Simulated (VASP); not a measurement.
**In: relaxation of cell and atoms with LDA**

In:

```
CELL_PARAMETERS angstrom
0.00000 3.02207 3.02207
3.02207 0.00000 3.02207
3.02207 3.02207 0.00000
ATOMIC_POSITIONS crystal
In 0.87500 0.87500 0.87500
In 0.12500 0.12500 0.12500
```

This isn't the form of In at room conditions, which is tetragonal.

- Program: VASP 6.6.1
- Task: relaxation of cell and atoms
- Functional: LDA
- Potentials or basis: VASP PAW LDA potentials, release 64 (In_d)
- Cutoff: 600 eV
- k mesh: 11 × 11 × 11
- Occupations: fermi-dirac, width 0.05 eV
- Spin: no spin polarisation
- Target pressure: 5 GPa
- Dipole correction: no
- Further INCAR settings: ALGO = Normal; EDIFF = 1e-06; IBRION = 2; EDIFFG = -0.005; NSW = 60; ISIF = 3

```yaml
Relaxed_volume: 30.11 Å³/atom
Relaxed_cell: a = 4.399 Å, b = 4.399 Å, c = 4.399 Å, α = 60.00°, β = 60.00°, γ = 60.00°
Space_group_after_relaxing_to_0.1_Å: Fd-3m (No. 227)
Energy_change_on_relaxing_the_run_minimises_the_enthalpy: -122.7 meV/atom
Ionic_steps: 6
Pressure_after_relaxing: 5.0 GPa
Band_gap_on_the_k_mesh: zero (bands 13 and 14 overlap by 4.06 eV)
```

Step by step:
| step | energy change (eV) | largest force (eV/Å) | pressure (GPa) | volume (Å³) |
| --- | --- | --- | --- | --- |
| 1 | 0.0000 | 0.0000 | 11.10 | 55.20 |
| 2 | -0.3261 | 0.0000 | 1.96 | 64.03 |
| 3 | -0.2470 | 0.0000 | 5.09 | 60.26 |
| 4 | -0.2502 | 0.0000 | 4.73 | 60.37 |
| 5 | -0.2372 | 0.0000 | 5.37 | 59.96 |
| 6 | -0.2455 | 0.0000 | 4.98 | 60.21 |

Final structure:
```yaml
crystal:
  lattice:
    - [0.00000, 3.11090, 3.11090]
    - [3.11090, 0.00000, 3.11090]
    - [3.11090, 3.11090, 0.00000]
  atoms:
    - { symbol: In, position: [0.87500, 0.87500, 0.87500] }
    - { symbol: In, position: [0.12500, 0.12500, 0.12500] }
```

Levels at points of the mesh, in eV from the Fermi level:
```
           k point  band 11  band 12  band 13  band 14  band 15  band 16
(0.00, 0.00, 0.00)    -8.99     2.95     2.95     2.95     3.92     4.57
```

It took 6.3 min on 1 thread of Oxide Virtual Turin-like Processor, with other jobs on the host, peak memory 0.18 GiB.

Caveat: the cell is relaxed towards a set pressure, so the run minimises the enthalpy, not the energy; spin-orbit coupling is left out, which moves the levels of the heavy elements.
